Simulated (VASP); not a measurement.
**C: elastic constants with LDA**

The system is C.

```
CELL_PARAMETERS angstrom
1.22250 0.70581 3.30395
-1.22250 0.70581 3.30395
0.00000 -1.41163 3.30395
ATOMIC_POSITIONS crystal
C 0.83343 0.83343 0.83343
C 0.16657 0.16657 0.16657
```

* Program: VASP 6.6.1
* Task: elastic constants
* Functional: LDA
* Potentials or basis: VASP PAW LDA potentials, release 64 (C)
* Cutoff: 600 eV
* k mesh: 12 × 12 × 12
* Occupations: gaussian, width 0.01 eV
* Spin: no spin polarisation
* Dipole correction: no
* Ions in elastic constants: relaxed
* Further INCAR settings: ALGO = Normal; EDIFF = 1e-08; IBRION = 6; POTIM = 0.015; NSW = 1; ISIF = 3

* Voigt bulk modulus: 293 GPa
* Highest phonon frequency at Γ: 1601 cm⁻¹

Phonon frequencies in cm⁻¹ (negative: imaginary):
```tsv
q point	frequencies
(0.000, 0.000, 0.000)	0 0 0 882 1601 1601
```

Elastic tensor in Voigt notation (GPa, in the Cartesian axes of the cell as first typed):
```
1102  211   -4    2    0    0
 211 1102   -4   -2    0    0
  -4   -4   32    0    0    0
   2   -2    0    5    0    0
   0    0    0    0    5    2
   0    0    0    0    2  445
```

Clamped-ion elastic tensor (GPa):
```
1132  181   -4    2    0    0
 181 1132   -4   -2    0    0
  -4   -4   32    0    0    0
   2   -2    0    5    0    0
   0    0    0    0    5    2
   0    0    0    0    2  475
```

Pressure term: the pressures along x, y and z are 0.69, 0.69 and −0.39 GPa, from the first "in kB" line of OUTCAR. With IBRION = 6, VASP's tables follow a convention in which the nine constants of the upper-left block (C11, C12, …, C33) lack the cell's pressure, while stability, moduli and sound speeds follow from the slopes of stress against strain, which include it. So each of those nine had the mean of the pressures along its two axes added, and the others, such as C44, are unchanged. For a stress that isn't hydrostatic this is approximate, and the constants may still be off by about 1.1 GPa. That makes C11 1102 GPa in place of 1101.

Run time: 17 min on 1 thread of AMD EPYC 7R13 Processor (Zen 3), on a shared host, peak memory 0.34 GiB.
